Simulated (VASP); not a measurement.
# TaTeSe in VASP: further runs, part 2 of 2

VASP 6.6.1. Earlier steps stand in the parts before.

**3. Single point, PBE+D3(BJ)**

File INCAR:

```
  PREC = Accurate
  ENCUT = 400
  EDIFF = 1E-6
  ISMEAR = 0
  SIGMA = 0.1
  LREAL = False
  LASPH = True
  NELM = 120
  ALGO = Normal
  ISIF = 2
  LWAVE = False
  LCHARG = False
  LDIPOL = True
  IDIPOL = 3
  DIPOL = 0.5 0.5 0.500
  GGA = PE
  IVDW = 12
  NBANDS = 18
  GGA_COMPAT = False
  NELMDL = -8
```

File KPOINTS:

```
Automatic mesh
0
Gamma
  6 6 1
```

File POSCAR:

```
TaTeSe
1.0
    3.5510915625      0.0000000000      0.0000000000
   -1.7755457813      3.0753355043      0.0000000000
    0.0000000000      0.0000000000     32.0000000000
Ta Se Te
1 1 1
Direct
    0.0000000000      0.0000000000      0.5033438600
    0.3333333333      0.6666666667      0.5530300199
    0.3333333333      0.6666666667      0.4436261200
```

Potentials or basis: VASP PAW PBE potentials, release 64 (Ta_pv, Se, Te).

The run is started by

```sh
$ cat potpaw_PBE.64/Ta_pv/POTCAR potpaw_PBE.64/Se/POTCAR potpaw_PBE.64/Te/POTCAR > POTCAR
$ mpirun -np 1 vasp_std > vasp.out
```

OUTCAR:

```text
PREC = Accurate
   ENCUT = 400
   EDIFF = 1E-6
   ISMEAR = 0
   LREAL = False
   LASPH = True
   NELM = 120
   ISIF = 2
   GGA = PE
   IVDW = 12
   NELMDL = -8
 IVDW          = 12

 ion  position               nearest neighbor table
   1  0.000  0.000  0.503-   2 2.59   2 2.59   2 2.59   3 2.80   3 2.80   3 2.80
   2  0.333  0.667  0.553-   1 2.59   1 2.59   1 2.59
   3  0.333  0.667  0.444-   1 2.80   1 2.80   1 2.80

  LATTYP: Found a hexagonal cell.
 ALAT       =     3.5510915625
 C/A-ratio  =     9.0113136867

  Lattice vectors:

 A1 = (   3.5510915625,   0.0000000000,   0.0000000000)
 A2 = (  -1.7755457813,   3.0753355043,   0.0000000000)
 A3 = (   0.0000000000,   0.0000000000,  32.0000000000)

Analysis of symmetry for initial positions (statically):
=====================================================================
 Subroutine PRICEL returns:
 Original cell was already a primitive cell.

 Routine SETGRP: Setting up the symmetry group for a
 hexagonal supercell.

 Subroutine GETGRP returns: Found  6 space group operations
 (whereof  6 operations were pure point group operations)
 out of a pool of 24 trial point group operations.

The static configuration has the point symmetry C_3v.

Analysis of symmetry for dynamics (positions and initial velocities):
=====================================================================
 Subroutine PRICEL returns:
 Original cell was already a primitive cell.

 Routine SETGRP: Setting up the symmetry group for a
 hexagonal supercell.

 Subroutine GETGRP returns: Found  6 space group operations
 (whereof  6 operations were pure point group operations)
 out of a pool of 24 trial point group operations.

The dynamic configuration has the point symmetry C_3v.

 Subroutine INISYM returns: Found  6 space group operations
 (whereof  6 operations are pure point group operations),
 and found     1 'primitive' translations

----------------------------------------------------------------------------------------

                                     Primitive cell

  volume of cell :     349.4655

  direct lattice vectors                    reciprocal lattice vectors
     3.551091562  0.000000000  0.000000000     0.281603553  0.162583887  0.000000000
    -1.775545781  3.075335504  0.000000000     0.000000000  0.325167774  0.000000000
     0.000000000  0.000000000 32.000000000     0.000000000  0.000000000  0.031250000

  length of vectors
     3.551091562  3.551091563 32.000000000     0.325167774  0.325167774  0.031250000

  position of ions in fractional coordinates (direct lattice)
     0.000000000  0.000000000  0.503343860
     0.333333333  0.666666667  0.553030020
     0.333333333  0.666666667  0.443626120

  ion indices of the primitive-cell ions
   primitive index   ion index
                 1           1
                 2           2
                 3           3

----------------------------------------------------------------------------------------

 KPOINTS: Automatic mesh

Automatic generation of k-mesh.
 Grid dimensions read from file:
 generate k-points for:    6    6    1

 Generating k-lattice:

  Cartesian coordinates                     Fractional coordinates (reciprocal lattice)
     0.046933925  0.027097314  0.000000000     0.166666667  0.000000000  0.000000000
     0.000000000  0.054194629  0.000000000     0.000000000  0.166666667  0.000000000
     0.000000000  0.000000000  0.031250000     0.000000000  0.000000000  1.000000000

  Length of vectors
     0.054194629  0.054194629  0.031250000

  Shift w.r.t. Gamma in fractional coordinates (k-lattice)
     0.000000000  0.000000000  0.000000000

 Subroutine IBZKPT returns following result:
 ===========================================

 Found      7 irreducible k-points:

 Following reciprocal coordinates:
            Coordinates               Weight
  0.000000  0.000000  0.000000      1.000000
  0.166667 -0.000000  0.000000      6.000000
  0.333333 -0.000000  0.000000      6.000000
  0.500000  0.000000  0.000000      3.000000
  0.166667  0.166667  0.000000      6.000000
  0.333333  0.166667  0.000000     12.000000
  0.333333  0.333333  0.000000      2.000000
   k-points           NKPTS =      7   k-points in BZ     NKDIM =      7   number of bands    NBANDS=     18
   number of dos      NEDOS =    301   number of ions     NIONS =      3
   total plane-waves  NPLWV = 120960
   dimension x,y,z NGX =    24 NGY =   24 NGZ =  210
   dimension x,y,z NGXF=    48 NGYF=   48 NGZF=  420
   ions per type =               1   1   1
   NGX,Y,Z   is equivalent  to a cutoff of  11.24, 11.24, 10.91 a.u.
   NGXF,Y,Z  is equivalent  to a cutoff of  22.47, 22.47, 21.82 a.u.
 SYSTEM =  unknown system
   PREC   = accura    normal or accurate (medium, high low for compatibility)
   ISTART =      0    job   : 0-new  1-cont  2-samecut
   ICHARG =      2    charge: 1-file 2-atom 10-const
   ISPIN  =      1    spin polarized calculation?
   LNONCOLLINEAR =      F non collinear calculations
   LSORBIT =      F    spin-orbit coupling
   LASPH  =      T    aspherical Exc in radial PAW
   ENCUT  =  400.0 eV  29.40 Ry    5.42 a.u.   5.79  5.79 52.18*2*pi/ulx,y,z
   NELM   =    120;   NELMIN=  2; NELMDL= -8     # of ELM steps
   EDIFF  = 0.1E-05   stopping-criterion for ELM
   LREAL  =      F    real-space projection
   EDIFFG = 0.1E-04   stopping-criterion for IOM
   NSW    =      0    number of steps for IOM
   IBRION =     -1    ionic relax: 0-MD 1-quasi-New 2-CG
   NFREE  =      0    steps in history (QN), initial steepest desc. (CG)
   ISIF   =      2    stress and relaxation
   ISYM   =      2    0-nonsym 1-usesym 2-fastsym
   POTIM  = 0.5000    time-step for ionic-motion
   TEBEG  =    0.0;   TEEND  =   0.0 temperature during run
   PSTRESS=    0.0 pullay stress
   NELECT =      23.0000    total number of electrons
   NUPDOWN=      -1.0000    fix difference up-down
   EMIN   =  10.00;   EMAX   =-10.00  energy-range for DOS
   EFERMI =   0.00;   METHOD = LEGACY
   ISMEAR =     0;   SIGMA  =   0.10  broadening in eV -4-tet -1-fermi 0-gaus
   EFERMI_NEDOS =   21; number of points for ismear=-14 and -15
   IALGO  =     38    algorithm
   IMIX   =      4    mixing-type and parameters
     AMIX     =   0.40;   BMIX     =  1.00
     AMIX_MAG =   1.60;   BMIX_MAG =  1.00
  volume/ion in A,a.u.               =     116.49       786.10
  Fermi-wavevector in a.u.,A,eV,Ry     =   0.660971  1.249055  5.944156  0.436883
  Thomas-Fermi vector in A             =   1.733585
   LORBIT       =      0    0 simple, 1 ext, 2 COOP (PROOUT), +10 PAW based schemes
   GGA     = PE    functional components
   LHFCALC =     F    Hartree Fock is set to
   AEXX    =    0.0000 exact exchange contribution
   IVDW    =    12    specifies the selected vdW correction
   LEPSILON=     F    determine dielectric tensor
   LRPA    =     F    only Hartree local field effects (RPA)
 non-spin polarized calculation
 Gauss-broadening in eV      SIGMA  =   0.10
  energy-cutoff  :      400.00
  volume of cell :      349.47
 maximum number of plane-waves:      6380
 NGX is ok and might be reduce to    24
   NGX = 11   NGY = 11   NGZ =105

 number of electron      23.0000004 magnetization

 dipolmoment           0.000000      0.000000      0.013513 electrons x Angstroem

 Free energy of the ion-electron system (eV)
  ---------------------------------------------------
  ext. energy  EPLUGINS =         0.00000000
  ---------------------------------------------------
  free energy    TOTEN  =       -20.11681102 eV

  energy without entropy =      -20.09118650  energy(sigma->0) =      -20.10399876

 E-fermi :  -2.7824     XC(G=0):  -2.4969

 val. band max:       -2.8279675142   @ k =   0.1667   0.1667   0.0000
 cond. band min:      -2.7607223957   @ k =   0.3333   0.1667   0.0000
 fundamental gap:      0.0672451185
 Fermi energy:        -2.7824010410

 k-point     1 :       0.0000    0.0000    0.0000
  band No.  band energies     occupation
      1     -37.4869      2.00000
      2     -37.4412      2.00000
      3     -37.4412      2.00000
      4     -16.5497      2.00000
      5     -14.7536      2.00000
      6      -8.1998      2.00000
[... 124 lines left out ...]
      5     -12.9543      2.00000
      6      -7.4681      2.00000
[... 10 lines left out ...]
     17       2.1993      0.00000
     18       3.0685      0.00000

------------------------ aborting loop because EDIFF is reached ----------------------------------------

 vacuum level on the upper side and lower side of the slab       (xc-potential included)         0.103        -0.117

 Edisp (eV)   -1.01793

 E8    (eV) :    -0.5024

  FORCE on cell =-STRESS in cart. coord.  units (eV):
  Direction    XX          YY          ZZ          XY          YZ          ZX
  --------------------------------------------------------------------------------------
  -------------------------------------------------------------------------------------
  Total       0.02997     0.02997     0.06350    -0.00000     0.00000    -0.00000
  in kB       0.13739     0.13739     0.29112    -0.00000     0.00000    -0.00000
  external pressure =        0.19 kB  Pullay stress =        0.00 kB

 VOLUME and BASIS-vectors are now :
 -----------------------------------------------------------------------------
  energy-cutoff  :      400.00
  volume of cell :      349.47
      direct lattice vectors                 reciprocal lattice vectors
     3.551091562  0.000000000  0.000000000     0.281603553  0.162583887  0.000000000
    -1.775545781  3.075335504  0.000000000     0.000000000  0.325167774  0.000000000
     0.000000000  0.000000000 32.000000000     0.000000000  0.000000000  0.031250000

 POSITION                                       TOTAL-FORCE (eV/Angst)
 -----------------------------------------------------------------------------------
      0.00000      0.00000     16.10700         0.000000      0.000000     -0.005370
     -0.00000      2.05022     17.69696        -0.000000      0.000000      0.027849
     -0.00000      2.05022     14.19604         0.000000     -0.000000     -0.022480
 -----------------------------------------------------------------------------------
    total drift:                                0.000000     -0.000000     -0.000172

  FREE ENERGIE OF THE ION-ELECTRON SYSTEM (eV)
  ---------------------------------------------------
  free  energy   TOTEN  =       -21.1347426717 eV

  energy  without entropy=      -21.1091181439  energy(sigma->0) =      -21.12193041

 vacuum level on the upper side and lower side of the slab         2.269         2.045
```

stdout:

```text
POSCAR found type information on POSCAR TaSeTe
 POSCAR found :  3 types and       3 ions
 scaLAPACK will be used
 LDA part: xc-table for (Slater+PW92), standard interpolation
 POSCAR, INCAR and KPOINTS ok, starting setup
 FFT: planning ... GRIDC
 FFT: planning ... GRID_SOFT
 FFT: planning ... GRID
 WAVECAR not read
 entering main loop
```

Wall time 71 s (1 thread of Intel Xeon 8481C, shared host); peak memory 0.35 GiB.

Results:

- Free energy: -21.1347 eV
- Largest force: 0.028 eV/Å
- Band gap on the k mesh: zero (an odd number of electrons rules out a gap without spin polarisation)
- Dispersion energy per atom: -0.339 eV

Forces on the atoms (eV/Å):
```
Ta   0.000  0.000 -0.005
Se   0.000  0.000  0.028
Te   0.000  0.000 -0.022
```

Levels at points of the mesh, in eV from the Fermi level:
| k point | band 8 | band 9 | band 10 | band 11 | band 12 | band 13 | band 14 | band 15 |
| --- | --- | --- | --- | --- | --- | --- | --- | --- |
| (0.00, 0.00, 0.00) | -2.12 | -1.90 | -0.46 | -0.46 | 0.52 | 3.03 | 3.03 | 3.46 |
| (0.50, 0.00, 0.00) | -3.56 | -2.56 | -1.59 | -0.64 | -0.49 | 2.73 | 2.86 | 3.38 |

Caveat: spin-orbit coupling is left out, which moves the levels of the heavy elements; an odd number of electrons without spin polarisation forces a metal; a magnetic or distorted state may lie lower.

**4. Single point, PBE+D3(BJ)**

File INCAR:

```
  PREC = Accurate
  ENCUT = 400
  EDIFF = 1E-6
  ISMEAR = 0
  SIGMA = 0.1
  LREAL = F
  LASPH = T
  NELM = 120
  ALGO = Normal
  ISIF = 2
  LWAVE = F
  LCHARG = F
  LDIPOL = T
  IDIPOL = 3
  DIPOL = 0.5 0.5 0.500
  GGA = PE
  IVDW = 12
  NBANDS = 18
  GGA_COMPAT = F
  NELMDL = -8
```

File KPOINTS:

```
Automatic mesh
0
Gamma
  15 15 1
```

POSCAR is that of step 3.

The run is started by

```sh
$ cat potpaw_PBE.64/Ta_pv/POTCAR potpaw_PBE.64/Se/POTCAR potpaw_PBE.64/Te/POTCAR > POTCAR
$ mpirun -np 1 vasp_std > vasp.out
```

Wall time 4 min (1 thread of AMD EPYC (Zen 3), shared host); peak memory 0.38 GiB.

The run converged. Its results:

```
Free energy                : -21.1338 eV
Largest force              : 0.072 eV/Å
Band gap on the k mesh     : zero (an odd number of electrons rules out a gap without spin polarisation)
Dispersion energy per atom : -0.339 eV
```

Forces in eV/Å, atoms in the order of the input:
```
Ta   0.000  0.000 -0.044
Se   0.000  0.000  0.072
Te   0.000  0.000 -0.028
```

Levels at points of the mesh, in eV from the Fermi level:
```tsv
k point	band 8	band 9	band 10	band 11	band 12	band 13	band 14	band 15
(0.00, 0.00, 0.00)	-2.09	-1.86	-0.42	-0.42	0.56	3.06	3.06	3.49
```

Caveat: spin-orbit coupling is left out, which moves the levels of the heavy elements; an odd number of electrons without spin polarisation forces a metal; a magnetic or distorted state may lie lower.

**5. Summary**

| cell | k mesh | gap on the mesh (eV) | largest force (eV/Å) |
| --- | --- | --- | --- |
| a = 3.548, b = 3.548, c = 32.000 Å, angles 90.0, 90.0, 120.0°, 3 atoms, atomic positions A | 15 × 15 × 1 | none | 0.03 |
| a = 3.551, b = 3.551, c = 32.000 Å, angles 90.0, 90.0, 120.0°, 3 atoms, atomic positions B | 6 × 6 × 1 | none | 0.03 |
| a = 3.551, b = 3.551, c = 32.000 Å, angles 90.0, 90.0, 120.0°, 3 atoms, atomic positions B | 15 × 15 × 1 | none | 0.07 |

Alike in all rows: task single point; level PBE+D3(BJ); potentials or basis VASP PAW PBE potentials, release 64 (Ta_pv, Se, Te); no spin polarisation; cutoff (eV) 400; smearing gaussian 0.1 eV.

Caveats: spin-orbit coupling is left out, which moves the levels of the heavy elements; an odd number of electrons without spin polarisation forces a metal; a magnetic or distorted state may lie lower.

Absolute energies hang on the potentials; compare differences alone.

The gap in the log of VASP goes by the Fermi energy; the results here count the filled bands.